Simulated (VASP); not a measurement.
Input of a VASP 6.6.1 run:

File INCAR:

```
SYSTEM = HfO2
  ALGO = Normal
  DIPOL = 0.5 0.5 0.374
  EDIFF = 1E-6
  ENCUT = 520
  GGA = PE
  GGA_COMPAT = .FALSE.
  IDIPOL = 3
  ISIF = 2
  ISMEAR = 0
  IVDW = 12
  LASPH = .TRUE.
  LCHARG = .FALSE.
  LDIPOL = .TRUE.
  LREAL = .FALSE.
  LWAVE = .FALSE.
  NBANDS = 31
  NELM = 120
  NELMDL = -8
  PREC = Accurate
  SIGMA = 0.05
```

KPOINTS

```
k-points
0
G
  11 11 1
  0 0 0
```

POSCAR

```
HfO2
1.0
    3.1091092796      0.0000000000      0.0000000000
   -1.5545546398      2.6925676192      0.0000000000
    0.0000000000      0.0000000000     22.1636673024
Hf O
2 4
Direct
    0.0000000000      0.0000000000      0.2556398609
    0.0000000000      0.0000000000      0.4916943721
    0.3333333333      0.6666666667      0.3082447304
    0.3333333333      0.6666666667      0.2030349914
    0.3333333333      0.6666666667      0.5442992415
    0.3333333333      0.6666666667      0.4390895026
```

Potentials or basis: VASP PAW PBE potentials, release 64 (Hf_pv, O).

The run is started by

```bash
$ cat potpaw_PBE.64/Hf_pv/POTCAR potpaw_PBE.64/O/POTCAR > POTCAR
$ mpirun -np 1 vasp_std > vasp.out
```

Task: What does it give for the largest force?

Result: 0.255 eV/Å.

Task: What does it give for the dispersion energy per atom?

Result: -0.143 eV.

Task: What does it give for the band gap on the k mesh?

Result: 1.78 eV (least direct gap 1.90 eV).

Forces on the atoms (eV/Å):
```
Hf   0.000  0.000  0.006
Hf   0.000  0.000 -0.006
O    0.000  0.000 -0.255
O    0.000  0.000  0.142
O    0.000  0.000 -0.142
O    0.000  0.000  0.255
```

Caveat: three body term missing; spin-orbit coupling is left out, which moves the levels of the heavy elements.

Cost: the PBE+D3(BJ) single point behind this (6 atoms in its input) took 2.7 min on one MPI rank of Intel Xeon Platinum 8259CL (Skylake/Cascade Lake). The host was shared with other jobs, which can slow a run.
